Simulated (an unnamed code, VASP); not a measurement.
**One calculation of VO2, two programs**

Contents of INCAR:

```
PREC     = Accurate       # precision mode
ENCUT    = 600            # plane-wave cutoff, eV
EDIFF    = 1E-6           # SCF threshold, eV
ISMEAR   = -1             # smearing method
SIGMA    = 0.05           # smearing width, eV
LREAL    = False          # projectors in reciprocal space
LASPH    = True           # aspherical terms in the spheres
NELM     = 200            # most SCF steps
ALGO     = Normal         # electronic algorithm
ISIF     = 2              # what is computed and relaxed
LWAVE    = False          # write WAVECAR
LCHARG   = False          # write CHGCAR
ISPIN    = 2              # spin polarisation
MAGMOM   = 2 2 0 0 0 0    # initial moments
LORBIT   = 11             # projections on sites
LMAXMIX  = 4              # l up to which the mixer works
GGA      = PS             # functional
NBANDS   = 38             # bands
GGA_COMPAT= False
```

The input KPOINTS:

```
regular mesh
0
Gamma
  6 6 9
```

File POSCAR:

```
VO2
1.0
    4.5072020454      0.0000000000      0.0000000000
    0.0000000000      4.5072020454      0.0000000000
    0.0000000000      0.0000000000      3.0444500000
V O
2 4
Direct
    0.5000000000      0.5000000000      0.5000000000
    0.0000000000      0.0000000000      0.0000000000
    0.2003580000      0.7996420000      0.5000000000
    0.7996420000      0.2003580000      0.5000000000
    0.7003580000      0.7003580000      0.0000000000
    0.2996420000      0.2996420000      0.0000000000
```

The input input.yaml:

```yaml
crystal:
  lattice:
    - [4.5072020454, 0.0, 0.0]
    - [0.0, 4.5072020454, 0.0]
    - [0.0, 0.0, 3.04445]
  atoms:
    - { symbol: V, position: [0.5, 0.5, 0.5], spin: 2.0 }
    - { symbol: V, position: [0.0, 0.0, 0.0], spin: 2.0 }
    - { symbol: O, position: [0.200358, 0.799642, 0.5] }
    - { symbol: O, position: [0.799642, 0.200358, 0.5] }
    - { symbol: O, position: [0.700358, 0.700358, 0.0] }
    - { symbol: O, position: [0.299642, 0.299642, 0.0] }
hamiltonian:
  xc: pbesol
  pseudopotentials: { kind: paw }
magnetization:
  spin_polarized: true
kpoints:
  mp_grid: { grid: [6, 6, 9] }
scf:
  occupations: { method: fermi_dirac, width: 0.05 }
output:
  forces: true
  stress: true
  eigenvalues: true
```

Alike in both runs: task single point; functional PBEsol; k mesh 6 × 6 × 9; occupations fermi-dirac, width 0.05 eV; collinear spin.

|  | VASP | unnamed code |
| --- | --- | --- |
| version | VASP 6.6.1 | unnamed code |
| potentials or method | VASP PAW PBE potentials, release 64 (V_sv, O) | unnamed-code PAW |
| plane-wave cutoff (eV) | 600 | 420 |
| valence electrons in the cell | 50 | 50 |

|  | VASP | unnamed code | unnamed code less VASP |
| --- | --- | --- | --- |
| gap on the k mesh at the Fermi level (eV) | none | none | - |
| pressure (GPa) | -16.0 | -16.4 | -0.40 |
| traceless stress, the component that is largest in VASP (GPa) | -12.77 | -12.91 | -0.136 |
| rms of the force components (eV/Å) | 0.133 | 0.132 | -0.0007 |
| net moment per atom (μB) | 0.33 | 0.33 | 0.000 |
| size of the moment on the site where the two differ most (μB) | 1.07 | 0.85 | -0.225 |

VASP's potentials were made for PBE, not for PBEsol. Site moments also hang on the region over which each program counts them. Atom by atom the forces differ by 0.001 eV/Å (rms over components). A gap of «none» marks a metal or a gap that the smearing closes.

Cost of the runs:

- unnamed code: 5 s of wall time on 2 threads of an Intel Xeon Platinum 8581C (Emerald Rapids), started by `dft run input.yaml --threads 2 --pin off --max-ram 5120MiB --backend cpu --events-out ev --progress --plain --runs-dir out`.

Each run was timed once on a host shared with other jobs, which can slow it. A run may also have computed things that aren't shown. The unnamed code was a development build.
